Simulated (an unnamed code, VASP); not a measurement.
Two plane-wave programs on CaBeF2

```
CELL_PARAMETERS angstrom
0.00000 4.02143 4.02143
4.02143 0.00000 4.02143
4.02143 4.02143 0.00000
ATOMIC_POSITIONS crystal
Ca 0.00000 0.00000 0.00000
Ca 0.25000 0.25000 0.25000
Be 0.50000 0.50000 0.50000
Be 0.75000 0.75000 0.75000
F 0.12500 0.62500 0.62500
F 0.62500 0.12500 0.62500
F 0.62500 0.62500 0.12500
F 0.62500 0.62500 0.62500
```

Alike in both runs: functional PBE; k mesh 4 × 4 × 4; occupations gaussian, width 0.1 eV; no spin polarisation.

The unnamed code relaxed the structure, and its values are those at the end. VASP's run is a single point on that final structure, the one shown.

|  | VASP | unnamed code |
| --- | --- | --- |
| version | VASP 6.6.1 | unnamed code |
| potentials or method | VASP PAW PBE potentials, release 64 (Ca_sv, Be, F) | scalar-relativistic, plane waves, PAW |
| plane-wave cutoff (eV) | 520 | 420 |
| valence electrons in the cell | 52 | 52 |

|  | VASP | unnamed code | unnamed code less VASP |
| --- | --- | --- | --- |
| gap on the k mesh at the Fermi level (eV) | none | none | - |
| pressure (GPa) | 0.0 | 0.1 | +0.08 |

A gap of «none» marks a metal or a gap that the smearing closes.

Run times:

|  | unnamed code | VASP |
| --- | --- | --- |
| wall time | 21 s | not given |
| run on | 1 thread | 1 core |
| processor | Arm Neoverse V2 | Intel Xeon 6975P-C (Granite Rapids) |
| launch command | `dft run input.yaml --threads 1 --pin off --max-ram 2048MiB --backend cpu --events-out ev --progress --plain --runs-dir out` | `mpirun -np 1 vasp_std > vasp.out` |

Each run was timed once on a shared host, so it is rough. The unnamed code's time covers its whole relaxation, of 12 steps. The unnamed code was a development build.
